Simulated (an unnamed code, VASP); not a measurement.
**BeAu2S2 in VASP and in the unnamed code**

Contents of INCAR:

```
PREC = Accurate
ENCUT = 600
EDIFF = 1E-7
ISMEAR = 0
SIGMA = 0.1
LREAL = F
LASPH = T
NELM = 80
ALGO = Normal
ISIF = 3
LWAVE = F
LCHARG = F
GGA = PE
IBRION = 2
NSW = 90
EDIFFG = -0.04
```

Contents of KPOINTS:

```
Automatic mesh
0
Gamma
  6 6 6
```

Contents of POSCAR:

```
BeAu2S2
1.0
   -2.0122549900      2.8476351700      4.2327265800
    2.0122549900     -2.8476351700      4.2327265800
    2.0122549900      2.8476351700     -4.2327265800
Be S Au
1 2 2
Direct
    0.0000000000      0.0000000000      0.0000000000
    0.7106999900      0.5000000000      0.2106999900
    0.2893000100      0.5000000000      0.7893000100
    0.2888699900      0.7888699900      0.5000000000
    0.7111300100      0.2111300100      0.5000000000
```

Input for the unnamed code:

```yaml
crystal:
  lattice:
    - [-2.01225499, 2.84763517, 4.23272658]
    - [2.01225499, -2.84763517, 4.23272658]
    - [2.01225499, 2.84763517, -4.23272658]
  atoms:
    - { symbol: Be, position: [0.0, 0.0, 0.0] }
    - { symbol: S, position: [0.71069999, 0.5, 0.21069999] }
    - { symbol: S, position: [0.28930001, 0.5, 0.78930001] }
    - { symbol: Au, position: [0.28886999, 0.78886999, 0.5] }
    - { symbol: Au, position: [0.71113001, 0.21113001, 0.5] }
basis:
  ecutwfc: 420
kpoints:
  mp_grid: { grid: [6, 6, 6] }
hamiltonian:
  xc: pbe
scf:
  occupations: { method: gaussian, width: 0.1 }
  lower_state_search: "off"
output:
  forces: true
  stress: true
  eigenvalues: true
relax:
  adjacent_minimum: "off"
  f_tol: 0.04
  max_steps: 70
  cell: { stress_tol: 0.4 }
```

Change from the starting cell: species swapped into the Lu2AlSi2 type (Immm, No. 71).

Alike in both runs: task relaxation of cell and atoms; functional PBE; k mesh 6 × 6 × 6; occupations gaussian, width 0.1 eV; no spin polarisation.

|  | VASP | unnamed code |
| --- | --- | --- |
| version | VASP 6.6.1 | unnamed code |
| potentials or method | VASP PAW PBE potentials, release 64 (Be, S, Au), cutoff 600 eV | scalar-relativistic, plane waves, PAW |
| valence electrons in the cell | 36 | 52 |

The unnamed code gave:

* gap on the k mesh at the Fermi level, each at its own relaxed structure (eV): none
* relaxed volume (Å³/atom): 22.37
* relaxed length of the cell vector where the two differ most in proportion (Å): 8.047

Question: Which values does VASP return?

Answer: gap on the k mesh at the Fermi level, each at its own relaxed structure (eV): none; relaxed volume (Å³/atom): 16.31; relaxed length of the cell vector where the two differ most in proportion (Å): 5.510.

A gap of «none» marks a metal or a gap that the smearing closes. One of these differences is far larger than is usual between the two programs; its cause wasn't traced. VASP's potentials hold 36 valence electrons a cell and the unnamed code's 52, so a difference there can come from the potentials and not from the codes.

Neither program's run includes spin-orbit coupling. Noted on VASP's run: the volume moved by over 15 %.

Time and hardware:

|  | VASP | unnamed code |
| --- | --- | --- |
| wall time | not given | 210 s |
| run on | 1 core | 1 thread |
| processor | Intel Xeon Platinum 8259CL (Skylake/Cascade Lake) | Arm Neoverse V2 |
| launch command | `mpirun -np 1 vasp_std > vasp.out` | `dft run input.yaml --threads 1 --pin off --max-ram 2560MiB --backend cpu --events-out ev --progress --plain --runs-dir out` |

Each run was timed once on a host shared with other jobs, which can slow it. The unnamed code's time covers its whole relaxation, of 32 steps. The unnamed code was a development build. These times show the scale of the cost.
